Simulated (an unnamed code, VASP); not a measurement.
**Two plane-wave programs on HfSiO4**

File INCAR:

```
PREC     = Accurate       # precision mode
ENCUT    = 520            # plane-wave cutoff, eV
EDIFF    = 1E-6           # SCF threshold, eV
ISMEAR   = 0              # smearing method
SIGMA    = 0.1            # smearing width, eV
LREAL    = False          # projectors in reciprocal space
LASPH    = True           # aspherical terms in the spheres
NELM     = 80             # most SCF steps
ALGO     = Normal         # electronic algorithm
ISIF     = 2              # what is computed and relaxed
LWAVE    = False          # write WAVECAR
LCHARG   = True           # write CHGCAR
GGA      = PE             # functional
LELF     = True           # ELF
LVHAR    = True         
NBANDS   = 28             # bands
```

KPOINTS

```
Automatic mesh
0
Gamma
  6 6 4
```

The input POSCAR:

```
HfSiO4
1.0
    3.1434903500      0.0000000000      0.0000000000
   -1.5717451800      2.7223425000      0.0000000000
    0.0000000000      0.0000000000      6.9798848100
Hf Si O
1 1 4
Direct
    0.0000000000      0.0000000000      0.5000000000
    0.0000000000      0.0000000000      0.0000000000
    0.6666666700      0.3333333300      0.2336920100
    0.3333333300      0.6666666700      0.7663079900
    0.3333333300      0.6666666700      0.2336920100
    0.6666666700      0.3333333300      0.7663079900
```

Input for the unnamed code:

```yaml
crystal:
  lattice:
    - [3.14349035, 0.0, 0.0]
    - [-1.57174518, 2.7223425, 0.0]
    - [0.0, 0.0, 6.97988481]
  atoms:
    - { symbol: Hf, position: [0.0, 0.0, 0.5] }
    - { symbol: Si, position: [0.0, 0.0, 0.0] }
    - { symbol: O, position: [0.66666667, 0.33333333, 0.23369201] }
    - { symbol: O, position: [0.33333333, 0.66666667, 0.76630799] }
    - { symbol: O, position: [0.33333333, 0.66666667, 0.23369201] }
    - { symbol: O, position: [0.66666667, 0.33333333, 0.76630799] }
basis:
  ecutwfc: 420
kpoints:
  mp_grid: { grid: [6, 6, 4] }
hamiltonian:
  xc: pbe
scf:
  occupations: { method: gaussian, width: 0.1 }
  lower_state_search: "off"
output:
  forces: true
  stress: true
  eigenvalues: true
```

Change from the starting cell: species swapped into the MgAlB4 type (P6/mmm, No. 191).

Alike in both runs: task single point; functional PBE; k mesh 6 × 6 × 4; occupations gaussian, width 0.1 eV; no spin polarisation.

|  | VASP | unnamed code |
| --- | --- | --- |
| version | VASP 6.6.1 | unnamed code |
| potentials or method | VASP PAW PBE potentials, release 64 (Hf_pv, Si, O) | scalar-relativistic, plane waves, PAW |
| plane-wave cutoff (eV) | 520 | 420 |
| valence electrons in the cell | 38 | 54 |

The unnamed code gave:

| Item | Value |
| --- | --- |
| gap on the k mesh at the Fermi level (eV) | none |
| rms of the force components (eV/Å) | 0.405 |

Task: Which values does VASP return?

Result: gap on the k mesh at the Fermi level (eV): none; rms of the force components (eV/Å): 0.429.

Atom by atom the forces differ by 0.024 eV/Å (rms over components). A gap of «none» marks a metal or a gap that the smearing closes. VASP's potentials hold 38 valence electrons a cell and the unnamed code's 54, so a difference there can come from the potentials and not from the codes.

The k mesh is coarse, so the values compare programs but aren't converged. Neither program's run includes spin-orbit coupling.

Time and hardware:

- unnamed code: 3.7 s of wall time on 1 thread of an Intel Xeon Platinum 8259CL (Skylake/Cascade Lake), started by `dft run input.yaml --threads 1 --pin off --max-ram 2560MiB --backend cpu --events-out ev --progress --plain --runs-dir out`.

Each time is that of a single run on a host shared with other jobs, which can slow it. A time includes anything else that the run computed. The unnamed code was a development build.
